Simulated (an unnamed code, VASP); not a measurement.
# Fe2PbO: VASP beside the unnamed code

```xyz
4
Lattice="3.8000 0.0000 0.0000 0.0000 3.8000 0.0000 0.0000 0.0000 4.1500" Properties=species:S:1:pos:R:3 pbc="T T T"
Fe    0.0000    1.9000    2.0750
Fe    1.9000    0.0000    2.0750
Pb    0.0000    0.0000    0.0000
O     1.9000    1.9000    2.0750
```

Alike in both runs: task relaxation of cell and atoms; functional PBE; k mesh 5 × 5 × 5; occupations gaussian, width 0.2 eV; collinear spin.

```csv
,VASP,unnamed code
version,VASP 6.6.1,unnamed code
potentials or method,"VASP PAW PBE potentials, release 64 (Fe, Pb_d, O)","scalar-relativistic, plane waves, PAW"
plane-wave cutoff (eV),600,420
valence electrons in the cell,36,52
```

|  | VASP | unnamed code | unnamed code less VASP |
| --- | --- | --- | --- |
| gap on the k mesh at the Fermi level, each at its own relaxed structure (eV) | none | none | - |
| net moment per atom (μB) | 1.20 | 1.20 | +0.002 |
| size of the moment on the site where the two differ most (μB) | 2.39 | 2.16 | -0.229 |
| relaxed volume (Å³/atom) | 16.05 | 16.08 | +0.030 |
| relaxed length of the cell vector where the two differ most in proportion (Å) | 4.535 | 4.562 | +0.0273 |

Site moments also hang on the region over which each program counts them. A gap of «none» marks a metal or a gap that the smearing closes. VASP's potentials hold 36 valence electrons a cell and the unnamed code's 52, so a difference there can come from the potentials and not from the codes.

Spin-orbit coupling is off throughout.

Time and hardware:

|  | VASP | unnamed code |
| --- | --- | --- |
| wall time | not given | 17 s |
| run on | 1 core | 1 thread |
| processor | virtual AMD Turin | AMD EPYC 9R45 (Zen 5) |
| launch command | `mpirun -np 1 vasp_std > vasp.out` | `dft run input.yaml --threads 1 --pin off --max-ram 2560MiB --backend cpu --events-out ev --progress --plain --runs-dir out` |

Each time is that of a single run on a shared host, so it is rough. The unnamed code's time covers its whole relaxation, of 8 steps. The unnamed code was a development build. These times show the scale of the cost.
